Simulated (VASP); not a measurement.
A run of VASP 6.6.1:

The input INCAR:

```
SYSTEM = Ag2O
  GGA = PS
  ISMEAR = 0
  SIGMA = 0.03
  LWAVE = .False.
  LCHARG = .False.
  ISIF = 2
  ISYM = 0
  PREC = Accurate
  LASPH = .True.
  LREAL = Auto
  ALGO = Normal
  EDIFF = 1E-5
  NELM = 120
  GGA_COMPAT = .False.
  ENCUT = 460
  EFERMI = MIDGAP
  ROPT = -0.00025 -0.00025
```

File KPOINTS:

```
k-points
0
Gamma
  1 1 1
```

POSCAR

```
Ag2O
1.0
    9.4360000000      0.0000000000      0.0000000000
    0.0000000000      9.4360000000      0.0000000000
    0.0000000000      0.0000000000      4.7180000000
Ag O
16 8
Direct
    0.3782120000      0.1216820000      0.7464680000
    0.3753810000      0.6290340000      0.7435600000
    0.8811350000      0.1210880000      0.7543380000
    0.8769460000      0.6254080000      0.7505320000
    0.3791280000      0.3725050000      0.2495540000
    0.3753350000      0.8766750000      0.2482730000
    0.8734830000      0.3766500000      0.2488050000
    0.8738160000      0.8745210000      0.2567740000
    0.1336500000      0.3772830000      0.7549610000
    0.1245630000      0.8695460000      0.7520110000
    0.6239730000      0.3722390000      0.7524440000
    0.6248350000      0.8791280000      0.7381400000
    0.1212300000      0.1323160000      0.2604020000
    0.1207730000      0.6136190000      0.2474100000
    0.6227160000      0.1296560000      0.2469160000
    0.6212800000      0.6292470000      0.2520850000
    0.2485280000      0.2532360000      0.5022210000
    0.2548610000      0.7511080000      0.4989840000
    0.7468680000      0.2473540000      0.5044870000
    0.7464360000      0.7503810000      0.4993610000
    0.0029310000      0.0040000000     -0.0002840000
    0.0005070000      0.4956420000      0.0036350000
    0.4999730000      0.0001070000     -0.0014020000
    0.4980260000      0.4954840000     -0.0004540000
```

Potentials or basis: VASP PAW PBE potentials, release 64 (Ag, O).

Command:

```bash
$ cat potpaw_PBE.64/Ag/POTCAR potpaw_PBE.64/O/POTCAR > POTCAR
$ mpirun -np 8 vasp_std > vasp.out
```

Hardware: 8 MPI ranks on Intel(R) Xeon(R) Platinum 8488C (Sapphire Rapids) (shared host).

**Question.** Estimate the wall time of this run.

**Answer.** Run time: 50 s on 8 MPI ranks on Intel(R) Xeon(R) Platinum 8488C (Sapphire Rapids) (shared host), peak memory 0.19 GiB a rank. Counts: scf iterations 20, k points 1.
